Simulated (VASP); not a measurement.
Set up this calculation in VASP 6.6.1, as the native input.

```
Task                   : single point
Functional             : PBE
Potentials or basis    : VASP PAW PBE potentials, release 64 (O, H, Zn, Cl)
Cutoff                 : 520 eV
k mesh                 : 1 × 1 × 1
Occupations            : fermi-dirac, width 0.05 eV
Spin                   : no spin polarisation
Dipole correction      : no
Further INCAR settings : LREAL = Auto; ALGO = Normal; EDIFF = 1e-06; NBANDS = 75
```

The structure of ZnH20Cl2O10 lies in POSCAR:

```
ZnH20Cl2O10
1.0
    6.9062330000      0.0000000000      0.0000000000
    0.0000000000      6.9062330000      0.0000000000
    0.0000000000      0.0000000000      6.9062330000
O H Zn Cl
10 20 1 2
Direct
    0.8635966959      0.0335494039      1.0357455360
    0.5882367421      0.3704624504      0.7850879054
   -0.0756852542      0.2234648035      0.3480623952
    0.7466588515      0.7060723263      0.4187087230
    0.4002181797      0.5214564872      0.5252067227
    0.0908889115      0.7216958941      0.2535680450
    0.5532248912      0.3310777380      0.2840622377
    0.0730354739      0.8523894285      0.7772544019
    0.1100889588      0.3187555358      0.6943872296
    0.9601471598      0.5205732271     -0.0122353242
    0.7421991120     -0.0332598104      1.0166758058
    0.9358647471     -0.0192869253      0.9213850735
    0.5614638255      0.4514907041      0.6624885086
    0.4926708960      0.2742450190      0.7828001169
   -0.0921920821      0.1338935423      0.2358014854
   -0.0250208761      0.3383465342      0.2700893526
    0.6367581285      0.7815403853      0.4711685806
    0.8416165513      0.8075748386      0.4250942591
    0.4508680782      0.4532427446      0.4049530330
    0.3429655501      0.6512957208      0.4856772136
    0.0051113248      0.8036942860      0.1556275324
    0.2101000647      0.8094137571      0.2832224166
    0.7010913185      0.3144261133      0.3379845424
    0.5109587238      0.1916674401      0.2914903103
    0.2091299265      0.8840275154      0.8144671632
    0.0890499930      0.8191296181      0.6300395599
    0.2012819434      0.3874760669      0.6258694139
    0.0095276253      0.2677002065      0.5946946765
    1.0210921062      0.4482617369     -0.1427551025
    1.0504279250      0.5478384526      0.1045866828
    0.6773446537      0.5290438362      0.0136832916
    0.4977243021      0.7663801670      1.0291717641
    0.3919937251     -0.0176796815      0.4657531827
```

These files were run (other wordings do the same):

INCAR

```
PREC = Accurate ; ENCUT = 520
EDIFF = 1E-6 ; ISMEAR = -1
SIGMA = 0.05 ; LREAL = Auto
LASPH = T ; NELM = 120
ALGO = Normal ; ISIF = 2
LWAVE = F ; LCHARG = F
GGA = PE ; NBANDS = 75
GGA_COMPAT = F
```

KPOINTS

```
Automatic mesh
0
Gamma
  1 1 1
```

Potentials or basis: VASP PAW PBE potentials, release 64 (O, H, Zn, Cl).

Run with:

```console
$ cat potpaw_PBE.64/O/POTCAR potpaw_PBE.64/H/POTCAR potpaw_PBE.64/Zn/POTCAR potpaw_PBE.64/Cl/POTCAR > POTCAR
$ mpirun -np 1 vasp_gam > vasp.out
```

Results of the run:

```yaml
Pressure: 0.9 GPa
Largest_force: 5.205 eV/Å
Band_gap_on_the_k_mesh: 3.63 eV
```

Caveat: the k points lie up to 0.91 Å⁻¹ apart; the atoms stand as in a frame of molecular dynamics.

Wall time 69 s on 1 thread of Intel(R) Xeon(R) Processor (Emerald Rapids), on a shared host, peak memory 0.38 GiB.
